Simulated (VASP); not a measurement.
# Ge (Fd-3m) in VASP: further runs

Ge is run at these levels: PBEsol; tasks: single point.

Everything below comes from runs of VASP 6.6.1. Logs are shortened: lines on timing, memory, paths and dates and some standing lists are left out, and cuts for length are marked.

**1. The cell of the first run**

Symmetry: Fd-3m, No. 227, cubic system. Conventional cell: a = 5.667 Å, b = 5.667 Å, c = 5.667 Å, α = 90.00°, β = 90.00°, γ = 90.00°. Within 3.2 Å of Ge (site symmetry -43m) lie 4 Ge at 2.45 Å.

**2. Single point, PBEsol (22.75 Å³/atom)**

Contents of INCAR:

```
SYSTEM = Ge
PREC     = Accurate       ! precision mode
ENCUT    = 500            ! plane-wave cutoff, eV
EDIFF    = 1E-6           ! SCF threshold, eV
ISMEAR   = 0              ! smearing method
SIGMA    = 0.05           ! smearing width, eV
LREAL    = .False.        ! projectors in reciprocal space
LASPH    = .True.         ! aspherical terms in the spheres
NELM     = 120            ! most SCF steps
ALGO     = Normal         ! electronic algorithm
ISIF     = 2              ! what is computed and relaxed
LWAVE    = .False.        ! write WAVECAR
LCHARG   = .False.        ! write CHGCAR
GGA      = PS             ! functional
NBANDS   = 21             ! bands
GGA_COMPAT= .False.
```

Contents of KPOINTS:

```
regular mesh
0
Gamma
  14 14 14
  0 0 0
```

Contents of POSCAR:

```
Ge
1.0
    0.0000000000      2.8335984448      2.8335984448
    2.8335984448      0.0000000000      2.8335984448
    2.8335984448      2.8335984448      0.0000000000
Ge
2
Direct
    0.5000000000      0.5000000000      0.5000000000
    0.7500000000      0.7500000000      0.7500000000
```

Potentials or basis: VASP PAW PBE potentials, release 64 (Ge_d).

Started as:

```console
> cat potpaw_PBE.64/Ge_d/POTCAR > POTCAR
> mpirun -np 1 vasp_std > vasp.out
```

OUTCAR:

```text
SYSTEM = Ge
   PREC = Accurate
   ENCUT = 500
   EDIFF = 1E-6
   ISMEAR = 0
   LREAL = .False.
   LASPH = .True.
   NELM = 120
   ISIF = 2
   GGA = PS

 ion  position               nearest neighbor table
   1  0.500  0.500  0.500-   2 2.45   2 2.45   2 2.45   2 2.45
   2  0.750  0.750  0.750-   1 2.45   1 2.45   1 2.45   1 2.45

  LATTYP: Found a face centered cubic cell.
 ALAT       =     5.6671968896

  Lattice vectors:

 A1 = (   0.0000000000,   2.8335984448,   2.8335984448)
 A2 = (   2.8335984448,   0.0000000000,   2.8335984448)
 A3 = (   2.8335984448,   2.8335984448,   0.0000000000)

Analysis of symmetry for initial positions (statically):
=====================================================================
 Subroutine PRICEL returns:
 Original cell was already a primitive cell.

 Routine SETGRP: Setting up the symmetry group for a
 face centered cubic supercell.

 Subroutine GETGRP returns: Found 48 space group operations
 (whereof 24 operations were pure point group operations)
 out of a pool of 48 trial point group operations.

The static configuration has the point symmetry T_d .
 The point group associated with its full space group is O_h .

Analysis of symmetry for dynamics (positions and initial velocities):
=====================================================================
 Subroutine PRICEL returns:
 Original cell was already a primitive cell.

 Routine SETGRP: Setting up the symmetry group for a
 face centered cubic supercell.

 Subroutine GETGRP returns: Found 48 space group operations
 (whereof 24 operations were pure point group operations)
 out of a pool of 48 trial point group operations.

The dynamic configuration has the point symmetry T_d .
 The point group associated with its full space group is O_h .

 Subroutine INISYM returns: Found 48 space group operations
 (whereof 24 operations are pure point group operations),
 and found     1 'primitive' translations

----------------------------------------------------------------------------------------

                                     Primitive cell

  volume of cell :      45.5035

  direct lattice vectors                    reciprocal lattice vectors
     0.000000000  2.833598445  2.833598445    -0.176454078  0.176454078  0.176454078
     2.833598445  0.000000000  2.833598445     0.176454078 -0.176454078  0.176454078
     2.833598445  2.833598445  0.000000000     0.176454078  0.176454078 -0.176454078

  length of vectors
     4.007313351  4.007313351  4.007313351     0.305627428  0.305627428  0.305627428

  position of ions in fractional coordinates (direct lattice)
     0.500000000  0.500000000  0.500000000
     0.750000000  0.750000000  0.750000000

  ion indices of the primitive-cell ions
   primitive index   ion index
                 1           1
                 2           2

----------------------------------------------------------------------------------------

 KPOINTS: regular mesh

Automatic generation of k-mesh.
 Grid dimensions read from file:
 generate k-points for:   14   14   14

 Generating k-lattice:

  Cartesian coordinates                     Fractional coordinates (reciprocal lattice)
    -0.012603863  0.012603863  0.012603863     0.071428571  0.000000000  0.000000000
     0.012603863 -0.012603863  0.012603863     0.000000000  0.071428571  0.000000000
     0.012603863  0.012603863 -0.012603863     0.000000000  0.000000000  0.071428571

  Length of vectors
     0.021830531  0.021830531  0.021830531

  Shift w.r.t. Gamma in fractional coordinates (k-lattice)
     0.000000000  0.000000000  0.000000000

 Subroutine IBZKPT returns following result:
 ===========================================

 Found    104 irreducible k-points:

 Following reciprocal coordinates:
            Coordinates               Weight
  0.000000  0.000000  0.000000      1.000000
  0.071429  0.000000  0.000000      8.000000
  0.142857  0.000000  0.000000      8.000000
  0.214286  0.000000  0.000000      8.000000
  0.285714  0.000000  0.000000      8.000000
  0.357143  0.000000  0.000000      8.000000
[... 16 lines left out ...]
  0.214286  0.142857  0.000000     24.000000
  0.285714  0.142857  0.000000     24.000000
 [... further k-points ...]
   k-points           NKPTS =    104   k-points in BZ     NKDIM =    104   number of bands    NBANDS=     21
   number of dos      NEDOS =    301   number of ions     NIONS =      2
   total plane-waves  NPLWV =  27000
   dimension x,y,z NGX =    30 NGY =   30 NGZ =   30
   dimension x,y,z NGXF=    60 NGYF=   60 NGZF=   60
   ions per type =               2
   NGX,Y,Z   is equivalent  to a cutoff of  12.45, 12.45, 12.45 a.u.
   NGXF,Y,Z  is equivalent  to a cutoff of  24.89, 24.89, 24.89 a.u.
 SYSTEM =  Ge
   PREC   = accura    normal or accurate (medium, high low for compatibility)
   ISTART =      0    job   : 0-new  1-cont  2-samecut
   ICHARG =      2    charge: 1-file 2-atom 10-const
   ISPIN  =      1    spin polarized calculation?
   LNONCOLLINEAR =      F non collinear calculations
   LSORBIT =      F    spin-orbit coupling
   LASPH  =      T    aspherical Exc in radial PAW
   ENCUT  =  500.0 eV  36.75 Ry    6.06 a.u.   7.31  7.31  7.31*2*pi/ulx,y,z
   NELM   =    120;   NELMIN=  2; NELMDL= -5     # of ELM steps
   EDIFF  = 0.1E-05   stopping-criterion for ELM
   LREAL  =      F    real-space projection
   EDIFFG = 0.1E-04   stopping-criterion for IOM
   NSW    =      0    number of steps for IOM
   IBRION =     -1    ionic relax: 0-MD 1-quasi-New 2-CG
   NFREE  =      0    steps in history (QN), initial steepest desc. (CG)
   ISIF   =      2    stress and relaxation
   ISYM   =      2    0-nonsym 1-usesym 2-fastsym
   POTIM  = 0.5000    time-step for ionic-motion
   TEBEG  =    0.0;   TEEND  =   0.0 temperature during run
   PSTRESS=    0.0 pullay stress
   NELECT =      28.0000    total number of electrons
   NUPDOWN=      -1.0000    fix difference up-down
   EMIN   =  10.00;   EMAX   =-10.00  energy-range for DOS
   EFERMI =   0.00;   METHOD = LEGACY
   ISMEAR =     0;   SIGMA  =   0.05  broadening in eV -4-tet -1-fermi 0-gaus
   EFERMI_NEDOS =   21; number of points for ismear=-14 and -15
   IALGO  =     38    algorithm
   IMIX   =      4    mixing-type and parameters
     AMIX     =   0.40;   BMIX     =  1.00
     AMIX_MAG =   1.60;   BMIX_MAG =  1.00
  volume/ion in A,a.u.               =      22.75       153.54
  Fermi-wavevector in a.u.,A,eV,Ry     =   1.392449  2.631346 26.380518  1.938913
  Thomas-Fermi vector in A             =   2.516190
   LORBIT       =      0    0 simple, 1 ext, 2 COOP (PROOUT), +10 PAW based schemes
   GGA     = PS    functional components
   LHFCALC =     F    Hartree Fock is set to
   AEXX    =    0.0000 exact exchange contribution
   IVDW    =     0    specifies the selected vdW correction
   LEPSILON=     F    determine dielectric tensor
   LRPA    =     F    only Hartree local field effects (RPA)
 non-spin polarized calculation
 Gauss-broadening in eV      SIGMA  =   0.05
  energy-cutoff  :      500.00
  volume of cell :       45.50
 maximum number of plane-waves:      1185
 NGX is ok and might be reduce to    30

 number of electron      28.0000018 magnetization

 Free energy of the ion-electron system (eV)
  ---------------------------------------------------
  ext. energy  EPLUGINS =         0.00000000
  ---------------------------------------------------
  free energy    TOTEN  =        -9.87411189 eV

  energy without entropy =       -9.87408061  energy(sigma->0) =       -9.87409625

 E-fermi :   4.8284     XC(G=0): -10.1053

 val. band max:        4.8128344939   @ k =   0.0000   0.0000   0.0000
 cond. band min:       4.9204129491   @ k =   0.5000   0.0000   0.0000
 fundamental gap:      0.1075784552
 Fermi energy:         4.8284188717

 k-point     1 :       0.0000    0.0000    0.0000
  band No.  band energies     occupation
      1     -19.9424      2.00000
      2     -19.9424      2.00000
      3     -19.9424      2.00000
      4     -19.9061      2.00000
      5     -19.9061      2.00000
      6     -19.6967      2.00000
[... 13 lines left out ...]
     20      14.2801      0.00000
     21      14.2801      0.00000

 k-point     2 :       0.0714    0.0000    0.0000
  band No.  band energies     occupation
      1     -19.9457      2.00000
      2     -19.9457      2.00000
      3     -19.9416      2.00000
      4     -19.9018      2.00000
      5     -19.9018      2.00000
      6     -19.7021      2.00000
[... 13 lines left out ...]
     20      13.7900      0.00000
     21      13.7900      0.00000

 k-point     3 :       0.1429    0.0000    0.0000
  band No.  band energies     occupation
      1     -19.9521      2.00000
      2     -19.9521      2.00000
      3     -19.9392      2.00000
      4     -19.8924      2.00000
      5     -19.8924      2.00000
      6     -19.7109      2.00000
[... 13 lines left out ...]
     20      13.2287      0.00000
     21      13.2287      0.00000

 k-point     4 :       0.2143    0.0000    0.0000
  band No.  band energies     occupation
      1     -19.9580      2.00000
      2     -19.9580      2.00000
      3     -19.9357      2.00000
      4     -19.8823      2.00000
      5     -19.8823      2.00000
      6     -19.7190      2.00000
[... 13 lines left out ...]
     20      13.0171      0.00000
     21      13.0171      0.00000

 k-point     5 :       0.2857    0.0000    0.0000
  band No.  band energies     occupation
      1     -19.9624      2.00000
      2     -19.9624      2.00000
      3     -19.9318      2.00000
      4     -19.8740      2.00000
      5     -19.8740      2.00000
      6     -19.7251      2.00000
[... 13 lines left out ...]
     20      13.2846      0.00000
     21      13.2846      0.00000
[... 382 lines left out ...]
     20      13.0566      0.00000
     21      13.6066      0.00000

 k-point    22 :       0.1429    0.1429    0.0000
  band No.  band energies     occupation
      1     -19.9506      2.00000
      2     -19.9496      2.00000
      3     -19.9496      2.00000
      4     -19.8946      2.00000
      5     -19.8771      2.00000
      6     -19.7378      2.00000
[... 13 lines left out ...]
     20      12.5817      0.00000
     21      14.6259      0.00000

 k-point    23 :       0.2143    0.1429    0.0000
  band No.  band energies     occupation
      1     -19.9588      2.00000
      2     -19.9539      2.00000
      3     -19.9447      2.00000
      4     -19.8871      2.00000
      5     -19.8652      2.00000
      6     -19.7507      2.00000
[... 13 lines left out ...]
     20      13.3608      0.00000
     21      14.5322      0.00000

 k-point    24 :       0.2857    0.1429    0.0000
  band No.  band energies     occupation
      1     -19.9670      2.00000
      2     -19.9587      2.00000
      3     -19.9367      2.00000
      4     -19.8779      2.00000
      5     -19.8545      2.00000
      6     -19.7606      2.00000
[... 13 lines left out ...]
     20      13.9806      0.00000
     21      14.5651      0.00000

 [... further k-points ...]

------------------------ aborting loop because EDIFF is reached ----------------------------------------

  FORCE on cell =-STRESS in cart. coord.  units (eV):
  Direction    XX          YY          ZZ          XY          YZ          ZX
  --------------------------------------------------------------------------------------
  -------------------------------------------------------------------------------------
  Total       -0.0486481     -0.0486481     -0.0486481      0.0000000      0.0000000      0.0000000
  in kB       -1.7128972     -1.7128972     -1.7128972      0.0000000      0.0000000      0.0000000
  external PRESSURE =      -1.7128972 kB  Pullay stress =       0.0000000 kB

 VOLUME and BASIS-vectors are now :
 -----------------------------------------------------------------------------
  energy-cutoff  :      500.00
  volume of cell :       45.50
      direct lattice vectors                 reciprocal lattice vectors
     0.000000000  2.833598445  2.833598445    -0.176454078  0.176454078  0.176454078
     2.833598445  0.000000000  2.833598445     0.176454078 -0.176454078  0.176454078
     2.833598445  2.833598445  0.000000000     0.176454078  0.176454078 -0.176454078

 POSITION                                       TOTAL-FORCE (eV/Angst)
 -----------------------------------------------------------------------------------
      2.83360      2.83360      2.83360         0.000000      0.000000      0.000000
      4.25040      4.25040      4.25040        -0.000000     -0.000000     -0.000000
 -----------------------------------------------------------------------------------
    total drift:                                0.000000     -0.000000     -0.000000

  FREE ENERGIE OF THE ION-ELECTRON SYSTEM (eV)
  ---------------------------------------------------
  free  energy   TOTEN  =        -9.8741118858 eV

  energy  without entropy=       -9.8740806134  energy(sigma->0) =       -9.87409625
```

Run time: 87 s. Hardware: 1 thread of Intel Xeon (Emerald Rapids), shared host; peak memory 0.21 GiB.

What came out:

```yaml
Free_energy: -9.8741 eV
Pressure: -0.2 GPa
Band_gap_on_the_k_mesh: zero (filled and empty bands touch)
```

Caveat: semilocal functionals underestimate gaps, and a narrow one can read as zero; the PAW data sets were made with another functional, which shifts forces and pressure a little.

**3. Single point, PBEsol (22.86 Å³/atom)**

This run uses another cell than the first one, of 22.86 Å³/atom.

Contents of INCAR:

```
SYSTEM = Ge
PREC     = Accurate       ! precision mode
ENCUT    = 500            ! plane-wave cutoff, eV
EDIFF    = 1E-6           ! SCF threshold, eV
ISMEAR   = 0              ! smearing method
SIGMA    = 0.05           ! smearing width, eV
LREAL    = .FALSE.        ! projectors in reciprocal space
LASPH    = .TRUE.         ! aspherical terms in the spheres
NELM     = 120            ! most SCF steps
ALGO     = Normal         ! electronic algorithm
ISIF     = 2              ! what is computed and relaxed
LWAVE    = .FALSE.        ! write WAVECAR
LCHARG   = .FALSE.        ! write CHGCAR
GGA      = PS             ! functional
NBANDS   = 21             ! bands
GGA_COMPAT= .FALSE.
```

Contents of KPOINTS:

```
regular mesh
0
G
  14 14 14
  0 0 0
```

Contents of POSCAR:

```
Ge
1.0
    0.0000000000      2.8378817596      2.8378817596
    2.8378817596      0.0000000000      2.8378817596
    2.8378817596      2.8378817596      0.0000000000
Ge
2
Direct
    0.5000000000      0.5000000000      0.5000000000
    0.7500000000      0.7500000000      0.7500000000
```

Potentials or basis: VASP PAW PBE potentials, release 64 (Ge_d).

Started as:

```console
> cat potpaw_PBE.64/Ge_d/POTCAR > POTCAR
> mpirun -np 1 vasp_std > vasp.out
```

Run time: 75 s. Hardware: 1 thread of Intel Xeon (Emerald Rapids), shared host; peak memory 0.21 GiB.

It converged, with:

- Free energy: -9.8743 eV
- Pressure: -0.5 GPa
- Band gap on the k mesh: zero (filled and empty bands touch)

Levels at points of the mesh, in eV from the Fermi level:
| k point | band 11 | band 12 | band 13 | band 14 | band 15 | band 16 | band 17 | band 18 |
| --- | --- | --- | --- | --- | --- | --- | --- | --- |
| (0.00, 0.00, 0.00) | -12.74 | -0.11 | -0.01 | -0.01 | -0.01 | 2.51 | 2.51 | 2.51 |
| (0.50, 0.00, 0.00) | -10.66 | -7.60 | -1.41 | -1.41 | 0.08 | 3.69 | 3.69 | 6.95 |
| (0.50, 0.50, 0.00) | -8.88 | -8.88 | -3.07 | -3.07 | 0.66 | 0.66 | 9.40 | 9.40 |

Caveat: semilocal functionals underestimate gaps, and a narrow one can read as zero; the PAW data sets were made with another functional, which shifts forces and pressure a little.

The gap in the log of VASP goes by the Fermi energy; the results here count the filled bands.